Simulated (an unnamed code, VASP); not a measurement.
## VO2: VASP beside the unnamed code

```
CELL_PARAMETERS angstrom
4.50720 0.00000 0.00000
0.00000 4.50720 0.00000
0.00000 0.00000 3.04445
ATOMIC_POSITIONS crystal
V 0.50000 0.50000 0.50000
V 0.00000 0.00000 0.00000
O 0.20036 0.79964 0.50000
O 0.79964 0.20036 0.50000
O 0.70036 0.70036 0.00000
O 0.29964 0.29964 0.00000
```

Alike in both runs: task relaxation of cell and atoms; functional revPBE; dispersion D4; k mesh 6 × 6 × 9; occupations fermi-dirac, width 0.05 eV; collinear spin.

|  | VASP | unnamed code |
| --- | --- | --- |
| version | VASP 6.6.1 | unnamed code |
| potentials or method | VASP PAW PBE potentials, release 64 (V_sv, O) | unnamed-code PAW |
| plane-wave cutoff (eV) | 600 | 420 |
| valence electrons in the cell | 50 | 50 |

The unnamed code gave:

| Property | Result |
| --- | --- |
| net moment per atom (μB) | 0.33 |
| size of the moment on the site where the two differ most (μB) | 0.83 |
| relaxed volume (Å³/atom) | 9.71 |
| relaxed length of the cell vector where the two differ most in proportion (Å) | 2.825 |

Which values does VASP return?

net moment per atom (μB): 0.33; size of the moment on the site where the two differ most (μB): 1.05; relaxed volume (Å³/atom): 9.73; relaxed length of the cell vector where the two differ most in proportion (Å): 2.829.

VASP's potentials were made for PBE, not for revPBE. Site moments also hang on the region over which each program counts them.

Noted on the unnamed code's run: the plane-wave basis is chosen anew once the cell has moved, so the energies of steps on either side of that aren't comparable.

How long it took:

- unnamed code: 210 s of wall time on 2 threads of an Intel Xeon at 2.5 GHz (Skylake/Cascade Lake), started by `dft run input.yaml --threads 2 --pin off --max-ram 5632MiB --backend cpu --events-out ev --progress --plain --runs-dir out`.

Each time is that of a single run on a host shared with other jobs, which can slow it. The unnamed code's time covers its whole relaxation, of 9 steps. The unnamed code was a development build. These times show the scale of the cost.
